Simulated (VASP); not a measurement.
# Zn2AsP3 (Immm) in VASP: single point with r2SCAN+rVV10

Aim: the single point of Zn2AsP3 with r2SCAN+rVV10.

Program: VASP 6.6.1. These are calculated values, not measurements. Logs are shortened: lines on timing, memory, paths and dates and some standing lists are left out, and cuts for length are marked.

**1. The cell of the first run**

Symmetry: Immm, No. 71, orthorhombic system. Conventional cell: a = 2.585 Å, b = 4.920 Å, c = 14.934 Å, α = 90.00°, β = 90.00°, γ = 90.00°. Within 3.3 Å of Zn (site symmetry mm2) lie 7 P at 2.50 to 2.78 Å and 2 Zn at 2.58 Å. Within 3.2 Å of As (site symmetry mmm) lie 4 P at 2.46 to 2.54 Å and 2 As at 2.58 Å. P (site symmetry mm2) has 5 Zn at 2.50 to 2.78 Å and 1 As at 2.54 Å and 2 P at 2.58 Å within 3.3 Å. Within 3.2 Å of P (site symmetry mmm) lie 2 As at 2.46 Å and 2 P at 2.58 Å and 4 Zn at 2.75 Å.

**2. Single point, r2SCAN+rVV10**

POSCAR

```
Zn2AsP3
1.0
   -1.2923094787      2.4601900003      7.4671566742
    1.2923094787     -2.4601900003      7.4671566742
    1.2923094787      2.4601900003     -7.4671566742
Zn As P
2 1 3
Direct
    0.6627779038      0.6627779038      0.0000000000
    0.3372220962      0.3372220962      0.0000000000
    0.0000000000      0.0000000000      0.0000000000
    0.8300909818      0.8300909818      0.0000000000
    0.1699090182      0.1699090182      0.0000000000
    0.5000000000      0.0000000000      0.5000000000
```

INCAR.step1

```
SYSTEM = Zn2AsP3
ALGO     = Normal         ! electronic algorithm
EDIFF    = 1E-5           ! SCF threshold, eV
ENCUT    = 550            ! plane-wave cutoff, eV
GGA      = PE             ! functional
GGA_COMPAT= .FALSE.      
ISMEAR   = -1             ! smearing method
KPAR     = 4            
LASPH    = .TRUE.         ! aspherical terms in the spheres
LCHARG   = .FALSE.        ! write CHGCAR
LREAL    = .FALSE.        ! projectors in reciprocal space
LWAVE    = .TRUE.         ! write WAVECAR
NBANDS   = 31             ! bands
NELM     = 120            ! most SCF steps
PREC     = Accurate       ! precision mode
SIGMA    = 0.03           ! smearing width, eV
```

INCAR.step2

```
SYSTEM = Zn2AsP3
ALGO     = Normal         ! electronic algorithm
BPARAM   = 11.95        
CPARAM   = 0.0093       
EDIFF    = 1E-6           ! SCF threshold, eV
ENCUT    = 550            ! plane-wave cutoff, eV
GGA_COMPAT= .FALSE.      
ISIF     = 2              ! what is computed and relaxed
ISMEAR   = -1             ! smearing method
ISTART   = 1            
IVDW_NL  = 2            
KPAR     = 4            
LASPH    = .TRUE.         ! aspherical terms in the spheres
LCHARG   = .TRUE.         ! write CHGCAR
LMIXTAU  = .TRUE.       
LREAL    = .FALSE.        ! projectors in reciprocal space
LUSE_VDW = .TRUE.       
LVHAR    = .TRUE.       
LWAVE    = .FALSE.        ! write WAVECAR
METAGGA  = R2SCAN         ! meta-GGA
NBANDS   = 31             ! bands
NELM     = 120            ! most SCF steps
PREC     = Accurate       ! precision mode
SIGMA    = 0.03           ! smearing width, eV
```

KPOINTS

```
k-points
0
G
  12 12 12
  0 0 0
```

Potentials or basis: VASP PAW PBE potentials, release 64 (Zn, As, P).

On the command line:

```console
$ cat potpaw_PBE.64/Zn/POTCAR potpaw_PBE.64/As/POTCAR potpaw_PBE.64/P/POTCAR > POTCAR
$ cp INCAR.step1 INCAR
$ mpirun -np 4 vasp_std > vasp.out
$ cp INCAR.step2 INCAR
$ mpirun -np 4 vasp_std > vasp.out
```

OUTCAR:

```text
SYSTEM = Zn2AsP3
   BPARAM = 11.95
   EDIFF = 1E-6
   ENCUT = 550
   ISIF = 2
   ISMEAR = -1
   ISTART = 1
   IVDW_NL = 2
   LASPH = .TRUE.
   LREAL = .FALSE.
   METAGGA = R2SCAN
   NELM = 120
   PREC = Accurate

 ion  position               nearest neighbor table
   1  0.663  0.663  0.000-   4 2.50   6 2.75   6 2.75   5 2.78   5 2.78   5 2.78   5 2.78
   2  0.337  0.337  0.000-   5 2.50   6 2.75   6 2.75   4 2.78   4 2.78   4 2.78   4 2.78
   3  0.000  0.000  0.000-   6 2.46   6 2.46   4 2.54   5 2.54
   4  0.830  0.830  0.000-   1 2.50   3 2.54   2 2.78   2 2.78   2 2.78   2 2.78
   5  0.170  0.170  0.000-   2 2.50   3 2.54   1 2.78   1 2.78   1 2.78   1 2.78
   6  0.500  0.000  0.500-   3 2.46   3 2.46   1 2.75   2 2.75   2 2.75   1 2.75

  LATTYP: Found a body centered orthorhombic cell.
 ALAT       =     2.5846189574
 B/A-ratio  =     1.9037158211
 C/A-ratio  =     5.7781489630

  Lattice vectors:

 A1 = (  -1.2923094787,   2.4601900003,   7.4671566742)
 A2 = (   1.2923094787,  -2.4601900003,   7.4671566742)
 A3 = (   1.2923094787,   2.4601900003,  -7.4671566742)

Analysis of symmetry for initial positions (statically):
=====================================================================
 Subroutine PRICEL returns:
 Original cell was already a primitive cell.

 Routine SETGRP: Setting up the symmetry group for a
 body centered orthorhombic supercell.

 Subroutine GETGRP returns: Found  8 space group operations
 (whereof  8 operations were pure point group operations)
 out of a pool of  8 trial point group operations.

The static configuration has the point symmetry D_2h.

Analysis of symmetry for dynamics (positions and initial velocities):
=====================================================================
 Subroutine PRICEL returns:
 Original cell was already a primitive cell.

 Routine SETGRP: Setting up the symmetry group for a
 body centered orthorhombic supercell.

 Subroutine GETGRP returns: Found  8 space group operations
 (whereof  8 operations were pure point group operations)
 out of a pool of  8 trial point group operations.

The dynamic configuration has the point symmetry D_2h.

 Subroutine INISYM returns: Found  8 space group operations
 (whereof  8 operations are pure point group operations),
 and found     1 'primitive' translations

----------------------------------------------------------------------------------------

                                     Primitive cell

  volume of cell :      94.9621

  direct lattice vectors                    reciprocal lattice vectors
    -1.292309479  2.460190000  7.467156674     0.000000000  0.203236335  0.066959891
     1.292309479 -2.460190000  7.467156674     0.386904227  0.000000000  0.066959891
     1.292309479  2.460190000 -7.467156674     0.386904227  0.203236335  0.000000000

  length of vectors
     7.967498191  7.967498191  7.967498191     0.213982792  0.392655712  0.437035341

  position of ions in fractional coordinates (direct lattice)
     0.662777904  0.662777904  0.000000000
     0.337222096  0.337222096  0.000000000
     0.000000000  0.000000000  0.000000000
     0.830090982  0.830090982  0.000000000
     0.169909018  0.169909018  0.000000000
     0.500000000  0.000000000  0.500000000

  ion indices of the primitive-cell ions
   primitive index   ion index
                 1           1
                 2           2
                 3           3
                 4           4
                 5           5
                 6           6

----------------------------------------------------------------------------------------

 KPOINTS: k-points

Automatic generation of k-mesh.
 Grid dimensions read from file:
 generate k-points for:   12   12   12

 Generating k-lattice:

  Cartesian coordinates                     Fractional coordinates (reciprocal lattice)
     0.000000000  0.016936361  0.005579991     0.083333333 -0.000000000  0.000000000
     0.032242019  0.000000000  0.005579991    -0.000000000  0.083333333  0.000000000
     0.032242019  0.016936361  0.000000000     0.000000000  0.000000000  0.083333333

  Length of vectors
     0.017831899  0.032721309  0.036419612

  Shift w.r.t. Gamma in fractional coordinates (k-lattice)
     0.000000000  0.000000000  0.000000000

 Subroutine IBZKPT returns following result:
 ===========================================

 Found    280 irreducible k-points:

 Following reciprocal coordinates:
            Coordinates               Weight
  0.000000  0.000000  0.000000      1.000000
  0.083333 -0.000000  0.000000      4.000000
  0.166667 -0.000000  0.000000      4.000000
  0.250000 -0.000000  0.000000      4.000000
  0.333333 -0.000000  0.000000      4.000000
  0.416667 -0.000000  0.000000      4.000000
[... 16 lines left out ...]
  0.250000  0.166667  0.000000      8.000000
  0.333333  0.166667  0.000000      8.000000
 [... further k-points ...]
   k-points           NKPTS =    280   k-points in BZ     NKDIM =    280   number of bands    NBANDS=     31
   number of dos      NEDOS =    301   number of ions     NIONS =      6
   total plane-waves  NPLWV = 262144
   dimension x,y,z NGX =    64 NGY =   64 NGZ =   64
   dimension x,y,z NGXF=   128 NGYF=  128 NGZF=  128
   ions per type =               2   1   3
   NGX,Y,Z   is equivalent  to a cutoff of  13.35, 13.35, 13.35 a.u.
   NGXF,Y,Z  is equivalent  to a cutoff of  26.71, 26.71, 26.71 a.u.
 SYSTEM =  Zn2AsP3
   PREC   = accura    normal or accurate (medium, high low for compatibility)
   ISTART =      1    job   : 0-new  1-cont  2-samecut
   ICHARG =      0    charge: 1-file 2-atom 10-const
   ISPIN  =      1    spin polarized calculation?
   LNONCOLLINEAR =      F non collinear calculations
   LSORBIT =      F    spin-orbit coupling
   LASPH  =      T    aspherical Exc in radial PAW
   ENCUT  =  550.0 eV  40.42 Ry    6.36 a.u.  15.24 15.24 15.24*2*pi/ulx,y,z
   NELM   =    120;   NELMIN=  2; NELMDL=  0     # of ELM steps
   EDIFF  = 0.1E-05   stopping-criterion for ELM
   LREAL  =      F    real-space projection
   EDIFFG = 0.1E-04   stopping-criterion for IOM
   NSW    =      0    number of steps for IOM
   IBRION =     -1    ionic relax: 0-MD 1-quasi-New 2-CG
   NFREE  =      0    steps in history (QN), initial steepest desc. (CG)
   ISIF   =      2    stress and relaxation
   ISYM   =      2    0-nonsym 1-usesym 2-fastsym
   POTIM  = 0.5000    time-step for ionic-motion
   TEBEG  =    0.0;   TEEND  =   0.0 temperature during run
   PSTRESS=    0.0 pullay stress
   NELECT =      44.0000    total number of electrons
   NUPDOWN=      -1.0000    fix difference up-down
   EMIN   =  10.00;   EMAX   =-10.00  energy-range for DOS
   EFERMI =   0.00;   METHOD = LEGACY
   ISMEAR =    -1;   SIGMA  =   0.03  broadening in eV -4-tet -1-fermi 0-gaus
   EFERMI_NEDOS =   21; number of points for ismear=-14 and -15
   IALGO  =     38    algorithm
   IMIX   =      4    mixing-type and parameters
     AMIX     =   0.40;   BMIX     =  1.00
     AMIX_MAG =   1.60;   BMIX_MAG =  1.00
  volume/ion in A,a.u.               =      15.83       106.81
  Fermi-wavevector in a.u.,A,eV,Ry     =   1.266803  2.393910 21.834474  1.604789
  Thomas-Fermi vector in A             =   2.399984
   LORBIT       =      0    0 simple, 1 ext, 2 COOP (PROOUT), +10 PAW based schemes
   METAGGA = R2SCAN    functional components
   LHFCALC =     F    Hartree Fock is set to
   AEXX    =    0.0000 exact exchange contribution
   IVDW_NL    =     2    kernel type
   BPARAM     =11.9500
   IVDW    =     0    specifies the selected vdW correction
   LEPSILON=     F    determine dielectric tensor
   LRPA    =     F    only Hartree local field effects (RPA)
 non-spin polarized calculation
  energy-cutoff  :      550.00
  volume of cell :       94.96
 maximum number of plane-waves:      2811
 NGX is ok and might be reduce to    64
   NGX = 31   NGY = 31   NGZ = 31

 number of electron      43.9999997 magnetization

 Free energy of the ion-electron system (eV)
  ---------------------------------------------------
  ext. energy  EPLUGINS =         0.00000000
  ---------------------------------------------------
  free energy    TOTEN  =       -56.93045725 eV

  energy without entropy =      -56.92295013  energy(sigma->0) =      -56.92670369

 E-fermi :   6.5352     XC(G=0): -11.8523

 val. band max:        6.5312553913   @ k =  -0.4167  -0.4167   0.4167
 cond. band min:       6.5359909152   @ k =   0.1667  -0.0000   0.0000
 fundamental gap:      0.0047355239
 Fermi energy:         6.5352169023

 k-point     1 :       0.0000    0.0000    0.0000
  band No.  band energies     occupation
      1      -9.6051      2.00000
      2      -6.5403      2.00000
      3      -6.3330      2.00000
      4      -4.4327      2.00000
      5      -1.9908      2.00000
      6      -1.8382      2.00000
[... 23 lines left out ...]
     30      15.1845      0.00000
     31      15.4411      0.00000

 k-point     2 :       0.0833   -0.0000    0.0000
  band No.  band energies     occupation
      1      -9.5651      2.00000
      2      -6.5712      2.00000
      3      -6.2769      2.00000
      4      -4.6684      2.00000
      5      -2.0059      2.00000
      6      -1.8417      2.00000
[... 23 lines left out ...]
     30      15.3546      0.00000
     31      15.4690      0.00000

 k-point     3 :       0.1667   -0.0000    0.0000
  band No.  band energies     occupation
      1      -9.4464      2.00000
      2      -6.6083      2.00000
      3      -6.2028      2.00000
      4      -5.1507      2.00000
      5      -2.0540      2.00000
      6      -1.8513      2.00000
[... 703 lines left out ...]
     30      13.4641      0.00000
     31      14.9631      0.00000

 k-point    24 :       0.3333    0.1667    0.0000
  band No.  band energies     occupation
      1      -8.3879      2.00000
      2      -6.2344      2.00000
      3      -6.1250      2.00000
      4      -4.7545      2.00000
      5      -1.6682      2.00000
      6      -1.5950      2.00000
[... 23 lines left out ...]
     30      13.2571      0.00000
     31      14.1112      0.00000

 [... further k-points ...]

------------------------ aborting loop because EDIFF is reached ----------------------------------------

  FORCE on cell =-STRESS in cart. coord.  units (eV):
  Direction    XX          YY          ZZ          XY          YZ          ZX
  --------------------------------------------------------------------------------------
  -------------------------------------------------------------------------------------
  Total        0.1096459      0.9711298      0.2469580     -0.0000000      0.0000000      0.0000000
  in kB        1.8499188     16.3846592      4.1666133     -0.0000000      0.0000000      0.0000000
  external PRESSURE =       7.4670638 kB  Pullay stress =       0.0000000 kB

 VOLUME and BASIS-vectors are now :
 -----------------------------------------------------------------------------
  energy-cutoff  :      550.00
  volume of cell :       94.96
      direct lattice vectors                 reciprocal lattice vectors
    -1.292309479  2.460190000  7.467156674     0.000000000  0.203236335  0.066959891
     1.292309479 -2.460190000  7.467156674     0.386904227  0.000000000  0.066959891
     1.292309479  2.460190000 -7.467156674     0.386904227  0.203236335  0.000000000

 POSITION                                       TOTAL-FORCE (eV/Angst)
 -----------------------------------------------------------------------------------
      0.00000      0.00000      9.89813         0.000000      0.000000      0.089916
      0.00000      0.00000      5.03618         0.000000     -0.000000     -0.089916
      0.00000      0.00000      0.00000         0.000000     -0.000000     -0.000000
      0.00000      0.00000     12.39684        -0.000000     -0.000000     -0.151810
      0.00000      0.00000      2.53747        -0.000000      0.000000      0.151810
      0.00000      2.46019      0.00000         0.000000     -0.000000     -0.000000
 -----------------------------------------------------------------------------------
    total drift:                               -0.000000     -0.000000      0.000000

  FREE ENERGIE OF THE ION-ELECTRON SYSTEM (eV)
  ---------------------------------------------------
  free  energy   TOTEN  =       -56.9304572547 eV

  energy  without entropy=      -56.9229501262  energy(sigma->0) =      -56.92670369
```

Wall time 43 min (4 MPI ranks of Intel Xeon 6975P-C (Granite Rapids), shared host); peak memory 2.1 GiB.

Results:

- Free energy: -56.9305 eV
- Pressure: 0.7 GPa
- Largest force: 0.152 eV/Å
- Band gap on the k mesh: zero (bands 22 and 23 overlap by 3.37 eV)

Forces on the atoms (eV/Å):
```
Zn   0.000  0.000  0.090
Zn   0.000  0.000 -0.090
As   0.000  0.000  0.000
P    0.000  0.000 -0.152
P    0.000  0.000  0.152
P    0.000  0.000  0.000
```

Stress tensor (GPa, compression positive):
```
0.18 0.00 0.00
0.00 1.64 0.00
0.00 0.00 0.42
```

Caveat: the PAW data sets were made with another functional, which shifts forces and pressure a little.
